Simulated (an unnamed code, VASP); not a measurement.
# One calculation of TlCr2, two programs

File INCAR:

```
ALGO     = Normal         # electronic algorithm
EDIFF    = 1E-6           # SCF threshold, eV
EDIFFG   = -0.04          # ionic threshold
ENCUT    = 600            # plane-wave cutoff, eV
GGA      = PE             # functional
IBRION   = 2              # ionic algorithm
ISIF     = 3              # what is computed and relaxed
ISMEAR   = 0              # smearing method
ISPIN    = 2              # spin polarisation
LASPH    = T              # aspherical terms in the spheres
LCHARG   = F              # write CHGCAR
LMAXMIX  = 4              # l up to which the mixer works
LORBIT   = 11             # projections on sites
LREAL    = F              # projectors in reciprocal space
LWAVE    = F              # write WAVECAR
MAGMOM   = 0.25 0.25 0.25 0.25 0 0 # initial moments
NELM     = 150            # most SCF steps
NSW      = 90             # ionic steps
PREC     = Accurate       # precision mode
SIGMA    = 0.1            # smearing width, eV
```

Contents of KPOINTS:

```
k-points
0
Gamma
  4 4 4
```

The input POSCAR:

```
TlCr2
1.0
    0.0000000000      3.7561505886      3.7561505886
    3.7561505886      0.0000000000      3.7561505886
    3.7561505886      3.7561505886      0.0000000000
Cr Tl
4 2
Direct
    0.6250000000      0.6250000000      0.6250000000
    0.1250000000      0.6250000000      0.6250000000
    0.6250000000      0.6250000000      0.1250000000
    0.6250000000      0.1250000000      0.6250000000
    0.0000000000      0.0000000000      0.0000000000
    0.2500000000      0.2500000000      0.2500000000
```

Input for the unnamed code:

```yaml
crystal:
  lattice:
    - [0.0, 3.7561505886, 3.7561505886]
    - [3.7561505886, 0.0, 3.7561505886]
    - [3.7561505886, 3.7561505886, 0.0]
  atoms:
    - { symbol: Cr, position: [0.625, 0.625, 0.625], spin: 0.25 }
    - { symbol: Cr, position: [0.125, 0.625, 0.625], spin: 0.25 }
    - { symbol: Cr, position: [0.625, 0.625, 0.125], spin: 0.25 }
    - { symbol: Cr, position: [0.625, 0.125, 0.625], spin: 0.25 }
    - { symbol: Tl, position: [0.0, 0.0, 0.0] }
    - { symbol: Tl, position: [0.25, 0.25, 0.25] }
basis:
  ecutwfc: 420
kpoints:
  mp_grid: { grid: [4, 4, 4] }
hamiltonian:
  xc: pbe
scf:
  occupations: { method: gaussian, width: 0.1 }
  lower_state_search: "off"
output:
  forces: true
  stress: true
  eigenvalues: true
  populations: true
magnetization:
  spin_polarized: true
relax:
  adjacent_minimum: "off"
  f_tol: 0.04
  max_steps: 70
  cell: { stress_tol: 0.4 }
```

Alike in both runs: task relaxation of cell and atoms; functional PBE; k mesh 4 × 4 × 4; occupations gaussian, width 0.1 eV; collinear spin.

|  | VASP | unnamed code |
| --- | --- | --- |
| version | VASP 6.6.1 | unnamed code |
| potentials or method | VASP PAW PBE potentials, release 64 (Cr_pv, Tl_d) | scalar-relativistic, plane waves, PAW |
| plane-wave cutoff (eV) | 600 | 420 |
| valence electrons in the cell | 74 | 82 |

```csv
,VASP,unnamed code,unnamed code less VASP
"gap on the k mesh at the Fermi level, each at its own relaxed structure (eV)",none,none,-
net moment per atom (μB),0.00,0.13,+0.127
size of the moment on the site where the two differ most (μB),0.00,0.18,+0.180
relaxed volume (Å³/atom),15.47,15.45,-0.018
relaxed length of the cell vector where the two differ most in proportion (Å),5.082,5.080,-0.0020
```

The net moments are unlike, so the other rows may belong to different states. Site moments also hang on the region over which each program counts them. A gap of «none» marks a metal or a gap that the smearing closes. VASP's potentials hold 74 valence electrons a cell and the unnamed code's 82, so a difference there can come from the potentials and not from the codes.

The k mesh is coarse, so the values compare programs but aren't converged. Spin-orbit coupling is off throughout.

How long it took:

|  | unnamed code | VASP |
| --- | --- | --- |
| wall time | 39 s | not given |
| run on | 1 thread | 1 core |
| processor | Arm Neoverse V1 | AMD EPYC 7R13 |
| launch command | `dft run input.yaml --threads 1 --pin off --max-ram 2560MiB --backend cpu --events-out ev --progress --plain --runs-dir out` | `mpirun -np 1 vasp_std > vasp.out` |

Each run was timed once on a shared host, so it is rough. The unnamed code's time covers its whole relaxation, of 5 steps. The unnamed code was a development build. These times show the scale of the cost.
